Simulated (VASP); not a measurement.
# HfSc (P-6m2) in VASP: further runs, part 2 of 2

VASP 6.6.1. The steps go on from the part before.

## (5) Single point, LDA, collinear spin

INCAR reads:

```
PREC = Accurate ; ENCUT = 520
EDIFF = 1E-6 ; ISMEAR = -1
SIGMA = 0.03 ; LREAL = False
LASPH = True ; NELM = 150
ALGO = Normal ; ISIF = 2
LWAVE = False ; LCHARG = False
ISPIN = 2 ; MAGMOM = 0.2 0.2
LORBIT = 11 ; NUPDOWN = 0.4
LMAXMIX = 4 ; GGA = CA
NBANDS = 22
```

KPOINTS reads:

```
Automatic mesh
0
Gamma
  10 10 6
```

POSCAR reads:

```
HfSc
1.0
    3.2401204000      0.0000000000      0.0000000000
   -1.6200602000      2.8060265777      0.0000000000
    0.0000000000      0.0000000000      5.1041293100
Hf Sc
1 1
Direct
    0.6666666667      0.3333333333      0.5000000000
    0.3333333333      0.6666666667      0.0000000000
```

Potentials or basis: VASP PAW LDA potentials, release 64 (Hf_pv, Sc_sv).

On the command line:

```sh
> cat potpaw_LDA.64/Hf_pv/POTCAR potpaw_LDA.64/Sc_sv/POTCAR > POTCAR
> mpirun -np 1 vasp_std > vasp.out
```

OUTCAR:

```text
PREC = Accurate
   ENCUT = 520
   EDIFF = 1E-6
   ISMEAR = -1
   LREAL = False
   LASPH = True
   NELM = 150
   ISIF = 2
   ISPIN = 2
   LORBIT = 11
   NUPDOWN = 0.4
   GGA = CA

 ion  position               nearest neighbor table
   1  0.667  0.333  0.500-   2 3.16   2 3.16   2 3.16   2 3.16   2 3.16   2 3.16
   2  0.333  0.667  0.000-   1 3.16   1 3.16   1 3.16   1 3.16   1 3.16   1 3.16

  LATTYP: Found a hexagonal cell.
 ALAT       =     3.2401204000
 C/A-ratio  =     1.5752900139

  Lattice vectors:

 A1 = (   3.2401204000,   0.0000000000,   0.0000000000)
 A2 = (  -1.6200602000,   2.8060265777,   0.0000000000)
 A3 = (   0.0000000000,   0.0000000000,   5.1041293100)

Analysis of symmetry for initial positions (statically):
=====================================================================
 Subroutine PRICEL returns:
 Original cell was already a primitive cell.

 Routine SETGRP: Setting up the symmetry group for a
 hexagonal supercell.

 Subroutine GETGRP returns: Found 12 space group operations
 (whereof 12 operations were pure point group operations)
 out of a pool of 24 trial point group operations.

The static configuration has the point symmetry D_3h.

Analysis of symmetry for dynamics (positions and initial velocities):
=====================================================================
 Subroutine PRICEL returns:
 Original cell was already a primitive cell.

 Routine SETGRP: Setting up the symmetry group for a
 hexagonal supercell.

 Subroutine GETGRP returns: Found 12 space group operations
 (whereof 12 operations were pure point group operations)
 out of a pool of 24 trial point group operations.

The dynamic configuration has the point symmetry D_3h.

Analysis of structural, dynamic, and magnetic symmetry:
=====================================================================
 Subroutine PRICEL returns:
 Original cell was already a primitive cell.

 Routine SETGRP: Setting up the symmetry group for a
 hexagonal supercell.
[... 146 lines left out ...]
  ext. energy  EPLUGINS =         0.00000000
  ---------------------------------------------------
  free energy    TOTEN  =       -17.30646739 eV

  energy without entropy =      -17.29763193  energy(sigma->0) =      -17.30204966

 E-fermi :   3.9761     XC(G=0): -10.8587

 val. band max:        4.1108742797   @ k =   0.2000   0.1000   0.3333
 cond. band min:       3.9812264630   @ k =   0.4000   0.1000   0.3333
 fundamental gap:     -0.1296478167
 Fermi energy:         4.1161566878

 spin component 1

 k-point     1 :       0.0000    0.0000    0.0000
  band No.  band energies     occupation
      1     -44.5555      1.00000
      2     -26.4351      1.00000
      3     -26.0451      1.00000
      4     -26.0451      1.00000
      5     -23.5099      1.00000
      6     -23.3666      1.00000
[... 589 lines left out ...]
     21      13.1180      0.00000
     22      13.6094      0.00000

 [... further k-points ...]

 spin component 2

 k-point     1 :       0.0000    0.0000    0.0000
  band No.  band energies     occupation
      1     -44.4574      1.00000
      2     -26.3909      1.00000
      3     -25.9990      1.00000
      4     -25.9990      1.00000
      5     -23.4321      1.00000
      6     -23.2557      1.00000
[... 589 lines left out ...]
     21      13.2337      0.00000
     22      13.7256      0.00000

 [... further k-points ...]

------------------------ aborting loop because EDIFF is reached ----------------------------------------

  FORCE on cell =-STRESS in cart. coord.  units (eV):
  Direction    XX          YY          ZZ          XY          YZ          ZX
  --------------------------------------------------------------------------------------
  -------------------------------------------------------------------------------------
  Total       -1.8904871     -1.8904871     -1.8420692      0.0000000      0.0000000     -0.0000000
  in kB      -65.2694123    -65.2694123    -63.5977749      0.0000000      0.0000000     -0.0000000
  external PRESSURE =     -64.7121999 kB  Pullay stress =       0.0000000 kB

 VOLUME and BASIS-vectors are now :
 -----------------------------------------------------------------------------
  energy-cutoff  :      520.00
  volume of cell :       46.41
      direct lattice vectors                 reciprocal lattice vectors
     3.240120400  0.000000000  0.000000000     0.308630506  0.178187906  0.000000000
    -1.620060200  2.806026578  0.000000000     0.000000000  0.356375812  0.000000000
     0.000000000  0.000000000  5.104129310     0.000000000  0.000000000  0.195919801

 POSITION                                       TOTAL-FORCE (eV/Angst)
 -----------------------------------------------------------------------------------
      1.62006      0.93534      2.55206         0.000000     -0.000000      0.000000
     -0.00000      1.87068      0.00000        -0.000000      0.000000      0.000000
 -----------------------------------------------------------------------------------
    total drift:                                0.000000     -0.000000     -0.000000

  FREE ENERGIE OF THE ION-ELECTRON SYSTEM (eV)
  ---------------------------------------------------
  free  energy   TOTEN  =       -17.3064673885 eV

  energy  without entropy=      -17.2976319320  energy(sigma->0) =      -17.30204966

 total charge

# of ion       s       p       d       tot
------------------------------------------
    1        0.400   6.332   1.523   8.254
    2        2.282   6.122   1.078   9.482
--------------------------------------------------
tot          2.682  12.454   2.600  17.736

 magnetization (x)

# of ion       s       p       d       tot
------------------------------------------
    1       -0.000   0.032   0.080   0.112
    2        0.003   0.017   0.121   0.141
--------------------------------------------------
tot          0.003   0.049   0.200   0.253
```

It took 74 s on 1 thread of AMD EPYC 7R13 (Zen 3), shared host; peak memory 0.19 GiB.

Results:

| Property | Result |
| --- | --- |
| Free energy | -17.3065 eV |
| Pressure | -6.5 GPa |
| Net moment | 0.40 μB per cell |
| Site moments | Hf +0.11; Sc +0.14 μB |
| Valence electrons inside the program's atomic spheres | Hf 8.25; Sc 9.48 |

Caveat: the cell stands under tension; spin-orbit coupling is left out, which moves the levels of the heavy elements; the total moment is fixed, so each spin has its own Fermi level and the state may be an excited one.

## (6) Summary

```tsv
spin	fixed moment (μB)	pressure (GPa)	moment (μB)
off	-	-6.5	-
collinear, zero start	0.0	-6.5	0.00
collinear	0.4	-6.5	0.40
```

Alike in all rows: task single point; level LDA; potentials or basis VASP PAW LDA potentials, release 64 (Hf_pv, Sc_sv); cell as given; k mesh 10 × 10 × 6; cutoff (eV) 520; smearing fermi-dirac 0.03 eV.

Caveats: the cell stands under tension; spin-orbit coupling is left out, which moves the levels of the heavy elements; the total moment is fixed, so each spin has its own Fermi level (at least some runs); the total moment is fixed, so each spin has its own Fermi level and the state may be an excited one (at least some runs).

Absolute energies hang on the potentials; compare differences alone.
